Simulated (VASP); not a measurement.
Here is a VASP 6.6.1 calculation.

POSCAR

```
ZrTeAs
1.0
    0.0000000000      3.9708970000      0.0000000000
    3.9708970000      0.0000000000      0.0000000000
    1.9854480000      1.9854480000     -8.2623350000
As Te Zr
2 2 2
Direct
    0.5000000000      0.0000000000      0.0000000000
    0.0000000000      0.5000000000      0.0000000000
    0.3122000000      0.3122000000      0.3756000000
    0.6878000000      0.6878000000      0.6244000000
    0.1199000000      0.1199000000      0.7602000000
    0.8801000000      0.8801000000      0.2398000000
```

Contents of INCAR.step1:

```
SYSTEM = ZrTeAs
PREC = Accurate ; ENCUT = 520
ISMEAR = -1 ; SIGMA = 0.052
LREAL = .FALSE. ; LASPH = .TRUE.
NELM = 60 ; NBANDS = 32
GGA = PE ; ALGO = Normal
EDIFF = 1E-4 ; LWAVE = .TRUE.
LCHARG = .FALSE.
```

INCAR.step2

```
SYSTEM = ZrTeAs
PREC = Accurate ; ENCUT = 520
EDIFF = 1E-7 ; ISMEAR = -1
SIGMA = 0.052 ; LREAL = .FALSE.
LASPH = .TRUE. ; NELM = 60
ALGO = Normal ; ISIF = 2
LWAVE = .FALSE. ; LCHARG = .FALSE.
METAGGA = R2SCAN ; LMIXTAU = .TRUE.
NBANDS = 32 ; ISTART = 1
```

Contents of KPOINTS:

```
Automatic mesh
0
G
  9 9 9
  0 0 0
```

Potentials or basis: VASP PAW PBE potentials, release 64 (As, Te, Zr_sv).

The run is started by

```bash
$ cat potpaw_PBE.64/As/POTCAR potpaw_PBE.64/Te/POTCAR potpaw_PBE.64/Zr_sv/POTCAR > POTCAR
$ cp INCAR.step1 INCAR
$ mpirun -np 1 vasp_std > vasp.out
$ cp INCAR.step2 INCAR
$ mpirun -np 1 vasp_std > vasp.out
```

**Question.** Predict the band gap on the k mesh.

**Answer.** Zero (bands 23 and 24 overlap by 1.91 eV).

**Question.** What does it give for the pressure?

**Answer.** 3.6 GPa.

Forces in eV/Å, atoms in the order of the input:
```
As   0.000  0.000  0.000
As   0.000  0.000  0.000
Te   0.000  0.000 -0.387
Te   0.000  0.000  0.387
Zr   0.000  0.000 -0.060
Zr   0.000  0.000  0.060
```

Caveat: the cell stands under pressure; the PAW data sets were made with another functional, which shifts forces and pressure a little; spin-orbit coupling is left out, which moves the levels of the heavy elements.

The r2SCAN single point behind this (6 atoms in its input) took 13 min of wall time on one MPI rank of Intel Xeon 8481C. The host was shared, so the time is rough.
